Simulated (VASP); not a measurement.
# Lu12H (a cell with a defect) in VASP: a series of runs

Runs on Lu12H (a cell with a defect). Level: PBE. Tasks: single point.

Everything below comes from runs of VASP 6.6.1. Logs are shortened: lines on timing, memory, paths and dates and some standing lists are left out, and cuts for length are marked.

**1. The cell of the first run**

The cell holds a defect, 13 atoms: a = 7.020 Å, b = 10.530 Å, c = 5.563 Å, α = 90.00°, β = 90.00°, γ = 120.00°.

**2. Single point, PBE**

File INCAR:

```
SYSTEM = Lu12H
PREC = Accurate
ENCUT = 520
EDIFF = 1E-6
ISMEAR = -1
SIGMA = 0.15
LREAL = .False.
LASPH = .True.
NELM = 80
ALGO = Normal
ISIF = 2
LWAVE = .False.
LCHARG = .True.
GGA = PE
LVHAR = .True.
NBANDS = 162
KPAR = 2
```

File KPOINTS:

```
regular mesh
0
Gamma
  2 2 3
  0 0 0
```

File POSCAR:

```
Lu12H
1.0
    7.0200000000      0.0000000000      0.0000000000
   -5.2650000000      9.1192480000      0.0000000000
    0.0000000000      0.0000000000      5.5633500000
Lu H
12 1
Direct
   -0.0499518397     -0.0297173627     -0.0018514025
    0.1883687363      0.2326397966      0.4724311791
   -0.0158432787      0.3385147547      0.0054643335
    0.1656737479      0.5378404009      0.4563078002
    0.0167380798      0.6944541918     -0.0136248843
    0.2020288878      0.9055351933      0.4888241797
    0.4881430767      0.0017216332      0.0251467192
    0.6661019741      0.2205006378      0.5365292495
    0.5076005006      0.3203334310     -0.0275014155
    0.6786526899      0.5666366350      0.5418318100
    0.4739324200      0.6728405676     -0.0183342770
    0.6913457439      0.8730763765      0.4718020617
    0.0173949475      0.0190147258      0.5059181968
```

Potentials or basis: VASP PAW PBE potentials, release 64 (Lu, H).

Run with:

```bash
> cat potpaw_PBE.64/Lu/POTCAR potpaw_PBE.64/H/POTCAR > POTCAR
> mpirun -np 2 vasp_std > vasp.out
```

OUTCAR:

```text
SYSTEM = Lu12H
   PREC = Accurate
   ENCUT = 520
   EDIFF = 1E-6
   ISMEAR = -1
   LREAL = .False.
   LASPH = .True.
   NELM = 80
   ISIF = 2
   GGA = PE

 ion  position               nearest neighbor table
   1  0.950  0.970  0.998-  12 3.07   5 3.17  11 3.24  12 3.33   7 3.42   6 3.50   2 3.57   6 3.58
                             7 3.63   3 3.76   2 3.79   9 3.81
   2  0.188  0.233  0.472-  13 1.96   4 3.30   9 3.40   9 3.40   3 3.41   8 3.44   6 3.49  10 3.50
                             1 3.57   8 3.62  12 3.65   3 3.70   1 3.79
   3  0.984  0.339  0.005-   4 3.11   8 3.25   9 3.26   2 3.41  11 3.48   7 3.52   8 3.53   4 3.56
                             5 3.64   2 3.70   1 3.76   9 3.78
   4  0.166  0.538  0.456-   3 3.11  11 3.26   2 3.30   8 3.46  11 3.49  10 3.49   5 3.52   3 3.56
                            10 3.61  12 3.61   6 3.76   5 3.77
   5  0.017  0.694  0.986-   1 3.17  10 3.22   7 3.28  11 3.33   6 3.38   6 3.40   4 3.52   3 3.64
                            11 3.70  10 3.71   9 3.77   4 3.77
   6  0.202  0.906  0.489-  13 2.16   7 3.11   8 3.30   5 3.38   5 3.40  12 3.43   7 3.45   2 3.49
                             1 3.50   1 3.58  12 3.62  10 3.63   4 3.76
   7  0.488  0.002  0.025-   6 3.11   5 3.28   9 3.30   8 3.37  11 3.42   1 3.42   6 3.45  12 3.46
                             8 3.48   3 3.52   1 3.63
   8  0.666  0.221  0.537-   9 3.07   3 3.25   6 3.30   7 3.37   2 3.44   4 3.46   7 3.48   3 3.53
                            10 3.60   2 3.62   9 3.66  12 3.77
   9  0.508  0.320  0.972-   8 3.07   3 3.26  10 3.29   7 3.30   2 3.40   2 3.40   8 3.66   5 3.77
                             3 3.78   1 3.81
  10  0.679  0.567  0.542-  12 3.21   5 3.22   9 3.29  11 3.30   4 3.49   2 3.50   8 3.60   4 3.61
                             6 3.63   5 3.71
  11  0.474  0.673  0.982-   1 3.24   4 3.26  10 3.30  12 3.32   5 3.33  12 3.41   7 3.42   3 3.48
                             4 3.49   5 3.70
  12  0.691  0.873  0.472-  13 2.03   1 3.07  10 3.21  11 3.32   1 3.33  11 3.41   6 3.43   7 3.46
                             4 3.61   6 3.62   2 3.65   8 3.77
  13  0.017  0.019  0.506-   2 1.96  12 2.03   6 2.16

  LATTYP: Found a simple monoclinic cell.
 ALAT       =     7.0200000000
 B/A-ratio  =     0.7925000000
 C/A-ratio  =     1.3228757252
 COS(beta)  =    -0.1889822265

  Lattice vectors:

 A1 = (   7.0200000000,   0.0000000000,   0.0000000000)
 A2 = (   0.0000000000,   0.0000000000,   5.5633500000)
 A3 = (  -1.7550000000,  -9.1192480000,   0.0000000000)

Analysis of symmetry for initial positions (statically):
=====================================================================
 Subroutine PRICEL returns:
 Original cell was already a primitive cell.

 Routine SETGRP: Setting up the symmetry group for a
 simple monoclinic supercell.

 Subroutine GETGRP returns: Found  1 space group operations
 (whereof  1 operations were pure point group operations)
 out of a pool of  4 trial point group operations.

The static configuration has the point symmetry C_1 .

Analysis of symmetry for dynamics (positions and initial velocities):
=====================================================================
 Subroutine PRICEL returns:
 Original cell was already a primitive cell.

 Routine SETGRP: Setting up the symmetry group for a
 simple monoclinic supercell.

 Subroutine GETGRP returns: Found  1 space group operations
 (whereof  1 operations were pure point group operations)
 out of a pool of  4 trial point group operations.

The dynamic configuration has the point symmetry C_1 .

 Subroutine INISYM returns: Found  1 space group operations
 (whereof  1 operations are pure point group operations),
 and found     1 'primitive' translations

----------------------------------------------------------------------------------------

                                     Primitive cell

  volume of cell :     356.1496

  direct lattice vectors                    reciprocal lattice vectors
     7.020000000  0.000000000  0.000000000     0.142450142  0.082243624  0.000000000
    -5.265000000  9.119248000  0.000000000     0.000000000  0.109658165  0.000000000
     0.000000000  0.000000000  5.563350000     0.000000000  0.000000000  0.179747814

  length of vectors
     7.020000000 10.530000431  5.563350000     0.164487254  0.109658165  0.179747814

[... 42 lines left out ...]
     0.071225071  0.041121812  0.000000000     0.500000000 -0.000000000  0.000000000
     0.000000000  0.054829082  0.000000000     0.000000000  0.500000000  0.000000000
     0.000000000  0.000000000  0.059915938     0.000000000  0.000000000  0.333333333

  Length of vectors
     0.082243627  0.054829082  0.059915938

  Shift w.r.t. Gamma in fractional coordinates (k-lattice)
     0.000000000  0.000000000  0.000000000

 Subroutine IBZKPT returns following result:
 ===========================================

 Found      8 irreducible k-points:

 Following reciprocal coordinates:
            Coordinates               Weight
  0.000000  0.000000  0.000000      1.000000
  0.500000 -0.000000  0.000000      1.000000
  0.000000  0.500000  0.000000      1.000000
  0.500000  0.500000  0.000000      1.000000
  0.000000  0.000000  0.333333      2.000000
  0.500000 -0.000000  0.333333      2.000000
  0.000000  0.500000  0.333333      2.000000
  0.500000  0.500000  0.333333      2.000000
   k-points           NKPTS =      8   k-points in BZ     NKDIM =      8   number of bands    NBANDS=    162
   number of dos      NEDOS =    301   number of ions     NIONS =     13
   total plane-waves  NPLWV = 181440
   dimension x,y,z NGX =    54 NGY =   80 NGZ =   42
   dimension x,y,z NGXF=   108 NGYF=  160 NGZF=   84
   ions per type =              12   1
   NGX,Y,Z   is equivalent  to a cutoff of  12.79, 12.63, 12.55 a.u.
   NGXF,Y,Z  is equivalent  to a cutoff of  25.58, 25.26, 25.10 a.u.
 SYSTEM =  Lu12H
   PREC   = accura    normal or accurate (medium, high low for compatibility)
   ISTART =      0    job   : 0-new  1-cont  2-samecut
   ICHARG =      2    charge: 1-file 2-atom 10-const
   ISPIN  =      1    spin polarized calculation?
   LNONCOLLINEAR =      F non collinear calculations
   LSORBIT =      F    spin-orbit coupling
   LASPH  =      T    aspherical Exc in radial PAW
   ENCUT  =  520.0 eV  38.22 Ry    6.18 a.u.  13.05 19.58 10.34*2*pi/ulx,y,z
   NELM   =     80;   NELMIN=  2; NELMDL= -5     # of ELM steps
   EDIFF  = 0.1E-05   stopping-criterion for ELM
   LREAL  =      F    real-space projection
   EDIFFG = 0.1E-04   stopping-criterion for IOM
   NSW    =      0    number of steps for IOM
   IBRION =     -1    ionic relax: 0-MD 1-quasi-New 2-CG
   NFREE  =      0    steps in history (QN), initial steepest desc. (CG)
   ISIF   =      2    stress and relaxation
   ISYM   =      2    0-nonsym 1-usesym 2-fastsym
   POTIM  = 0.5000    time-step for ionic-motion
   TEBEG  =    0.0;   TEEND  =   0.0 temperature during run
   PSTRESS=    0.0 pullay stress
   NELECT =     301.0000    total number of electrons
   NUPDOWN=      -1.0000    fix difference up-down
   EMIN   =  10.00;   EMAX   =-10.00  energy-range for DOS
   EFERMI =   0.00;   METHOD = LEGACY
   ISMEAR =    -1;   SIGMA  =   0.15  broadening in eV -4-tet -1-fermi 0-gaus
   EFERMI_NEDOS =   21; number of points for ismear=-14 and -15
   IALGO  =     38    algorithm
   IMIX   =      4    mixing-type and parameters
     AMIX     =   0.40;   BMIX     =  1.00
     AMIX_MAG =   1.60;   BMIX_MAG =  1.00
  volume/ion in A,a.u.               =      27.40       184.88
  Fermi-wavevector in a.u.,A,eV,Ry     =   1.547817  2.924949 32.595969  2.395736
  Thomas-Fermi vector in A             =   2.652856
   LORBIT       =      0    0 simple, 1 ext, 2 COOP (PROOUT), +10 PAW based schemes
   GGA     = PE    functional components
   LHFCALC =     F    Hartree Fock is set to
   AEXX    =    0.0000 exact exchange contribution
   IVDW    =     0    specifies the selected vdW correction
   LEPSILON=     F    determine dielectric tensor
   LRPA    =     F    only Hartree local field effects (RPA)
 non-spin polarized calculation
  energy-cutoff  :      520.00
  volume of cell :      356.15
 maximum number of plane-waves:      9604
 NGX is ok and might be reduce to    54

 number of electron     301.0000016 magnetization

 Free energy of the ion-electron system (eV)
  ---------------------------------------------------
  ext. energy  EPLUGINS =         0.00000000
  ---------------------------------------------------
  free energy    TOTEN  =       -57.32015632 eV

  energy without entropy =      -55.96869119  energy(sigma->0) =      -56.64442376

 E-fermi :   2.1505     XC(G=0): -10.5842

 val. band max:        2.1461243160   @ k =   0.5000   0.5000   0.3333
 cond. band min:       2.1850924337   @ k =   0.5000   0.5000   0.0000
 fundamental gap:      0.0389681177
 Fermi energy:         2.1505108083

 k-point     1 :       0.0000    0.0000    0.0000
  band No.  band energies     occupation
      1     -54.2217      2.00000
      2     -54.1329      2.00000
      3     -54.1215      2.00000
      4     -54.0792      2.00000
      5     -54.0528      2.00000
      6     -54.0447      2.00000
[... 1309 lines left out ...]
    161       3.3176      0.00083
    162       3.3950      0.00050

------------------------ aborting loop because EDIFF is reached ----------------------------------------

  FORCE on cell =-STRESS in cart. coord.  units (eV):
  Direction    XX          YY          ZZ          XY          YZ          ZX
  --------------------------------------------------------------------------------------
  -------------------------------------------------------------------------------------
  Total        1.0091162      3.9490352      2.5924499      1.5995609      0.3408401     -1.2498191
  in kB        4.5396172     17.7651574     11.6624134      7.1957960      1.5333059     -5.6224450
  external PRESSURE =      11.3223960 kB  Pullay stress =       0.0000000 kB

 VOLUME and BASIS-vectors are now :
 -----------------------------------------------------------------------------
  energy-cutoff  :      520.00
  volume of cell :      356.15
      direct lattice vectors                 reciprocal lattice vectors
     7.020000000  0.000000000  0.000000000     0.142450142  0.082243624  0.000000000
    -5.265000000  9.119248000  0.000000000     0.000000000  0.109658165  0.000000000
     0.000000000  0.000000000  5.563350000     0.000000000  0.000000000  0.179747814

 POSITION                                       TOTAL-FORCE (eV/Angst)
 -----------------------------------------------------------------------------------
      1.56080      8.84825      5.55305         0.854490      1.395361     -0.776505
      0.09750      2.12150      2.62830        -0.110944      0.161667      0.284612
      5.12650      3.08700      0.03040         0.593485     -0.269632     -0.495820
     -1.66870      4.90470      2.53860        -0.523210      0.977692      1.019965
     -3.53880      6.33290      5.48755        -0.001665     -1.063659      0.461861
     -3.34940      8.25780      2.71950        -0.475022     -0.539656      0.618303
      3.41770      0.01570      0.13990         0.535080      0.258495     -0.513724
      3.51510      2.01080      2.98490         0.606586      0.052293     -1.145527
      1.87680      2.92120      5.41035        -1.049471      0.553707      1.068259
      1.78080      5.16730      3.01440         0.335456     -0.402859     -1.273478
     -0.21550      6.13580      5.46135         0.413793     -0.538068     -0.040514
      0.25650      7.96180      2.62480        -1.455052      0.159655      0.724743
      0.02200      0.17340      2.81460         0.276473     -0.744996      0.067826
 -----------------------------------------------------------------------------------
    total drift:                               -0.000491     -0.000476     -0.000586

  FREE ENERGIE OF THE ION-ELECTRON SYSTEM (eV)
  ---------------------------------------------------
  free  energy   TOTEN  =       -57.3201563195 eV

  energy  without entropy=      -55.9686911942  energy(sigma->0) =      -56.64442376
```

Wall time 7.9 min (2 MPI ranks of Intel Xeon Platinum 8559C (Emerald Rapids), shared host); peak memory 0.62 GiB.

What came out:

```
Free energy            : -57.3202 eV
Pressure               : 1.1 GPa
Largest force          : 1.811 eV/Å
Band gap on the k mesh : zero (an odd number of electrons rules out a gap without spin polarisation)
```

Forces in eV/Å, atoms in the order of the input:
```
Lu   0.854  1.395 -0.777
Lu  -0.111  0.162  0.285
Lu   0.593 -0.270 -0.496
Lu  -0.523  0.978  1.020
Lu  -0.002 -1.064  0.462
Lu  -0.475 -0.540  0.618
Lu   0.535  0.258 -0.514
Lu   0.607  0.052 -1.146
Lu  -1.049  0.554  1.068
Lu   0.335 -0.403 -1.273
Lu   0.414 -0.538 -0.041
Lu  -1.455  0.160  0.725
H    0.276 -0.745  0.068
```

Levels at points of the mesh, in eV from the Fermi level:
| k point | band 148 | band 149 | band 150 | band 151 | band 152 | band 153 | band 154 | band 155 |
| --- | --- | --- | --- | --- | --- | --- | --- | --- |
| (0.00, 0.00, 0.00) | -0.48 | -0.44 | -0.34 | -0.32 | -0.16 | -0.07 | 0.20 | 0.50 |
| (0.50, 0.00, 0.00) | -0.46 | -0.40 | -0.29 | -0.07 | -0.05 | 0.09 | 0.31 | 0.40 |
| (0.00, 0.50, 0.00) | -0.56 | -0.37 | -0.31 | -0.26 | -0.19 | 0.11 | 0.14 | 0.78 |
| (0.50, 0.50, 0.00) | -0.35 | -0.29 | -0.26 | -0.25 | -0.17 | 0.03 | 0.12 | 0.49 |

Caveat: the k points lie up to 0.46 Å⁻¹ apart, too coarse for converged energies and pressures of a metal; spin-orbit coupling is left out, which moves the levels of the heavy elements.

**3. Single point, PBE**

File INCAR:

```
  PREC = Accurate
  ENCUT = 520
  EDIFF = 1E-7
  ISMEAR = -1
  SIGMA = 0.15
  LREAL = F
  LASPH = T
  NELM = 60
  ALGO = Normal
  ISIF = 2
  LWAVE = F
  LCHARG = T
  GGA = PE
  LVHAR = T
  NBANDS = 162
  KPAR = 2
```

File KPOINTS:

```
Automatic mesh
0
Gamma
  2 2 3
```

File POSCAR:

```
Lu12H
1.0
    7.0200000000      0.0000000000      0.0000000000
   -5.2650000000      9.1192480000      0.0000000000
    0.0000000000      0.0000000000      5.5633500000
Lu H
12 1
Direct
   -0.0519194654     -0.0310113290     -0.0063990222
    0.2045272440      0.2390657651      0.4718200365
   -0.0109231492      0.3426817650      0.0108747427
    0.1607032919      0.5348028697      0.4430244367
    0.0280954384      0.7047730251     -0.0251646939
    0.2177673314      0.9142310857      0.4869548024
    0.5003003998     -0.0016887357      0.0231515184
    0.6737900749      0.2218055699      0.5436292881
    0.5147653105      0.3205417815     -0.0212102420
    0.6678697398      0.5577104603      0.5569126515
    0.4677381272      0.6749898676     -0.0232413923
    0.6920089736      0.8627356115      0.4673622907
    0.0018872519      0.0223264024      0.6391652512
```

Potentials or basis: VASP PAW PBE potentials, release 64 (Lu, H).

Run with:

```bash
> cat potpaw_PBE.64/Lu/POTCAR potpaw_PBE.64/H/POTCAR > POTCAR
> mpirun -np 2 vasp_std > vasp.out
```

Run time: 11 min. Hardware: 2 MPI ranks of Intel Xeon Platinum 8559C (Emerald Rapids), shared host; peak memory 0.6 GiB.

It converged, with:

| Property | Result |
| --- | --- |
| Free energy | -56.5872 eV |
| Pressure | 1.4 GPa |
| Largest force | 1.993 eV/Å |
| Band gap on the k mesh | zero (an odd number of electrons rules out a gap without spin polarisation) |

Forces on the atoms (eV/Å):
```
Lu   0.841  1.393 -0.627
Lu  -0.417 -0.945  0.510
Lu   0.643 -0.410 -0.774
Lu  -0.499  1.282  1.442
Lu  -0.089 -1.445  0.673
Lu  -0.766 -0.640  0.757
Lu   0.247  0.594 -0.386
Lu   0.665  0.082 -1.209
Lu  -1.010  0.399  1.141
Lu   0.501 -0.156 -1.510
Lu   0.537 -0.723 -0.147
Lu  -0.933  0.725  0.950
H    0.281 -0.155 -0.820
```

Stress tensor (GPa, compression positive):
```
 0.32  0.76 -0.58
 0.76  1.50  0.12
-0.58  0.12  2.35
```

Levels at points of the mesh, in eV from the Fermi level:
```
           k point  band 149  band 150  band 151  band 152  band 153  band 154
(0.00, 0.00, 0.00)     -0.38     -0.32     -0.24     -0.13     -0.07      0.30
(0.50, 0.00, 0.00)     -0.39     -0.23     -0.07     -0.03      0.08      0.32
(0.00, 0.50, 0.00)     -0.31     -0.27     -0.24     -0.12      0.09      0.11
(0.50, 0.50, 0.00)     -0.29     -0.24     -0.20     -0.15      0.06      0.18
```

Caveat: the k points lie up to 0.46 Å⁻¹ apart, too coarse for converged energies and pressures of a metal; spin-orbit coupling is left out, which moves the levels of the heavy elements.

The gap in the log of VASP goes by the Fermi energy; the results here count the filled bands.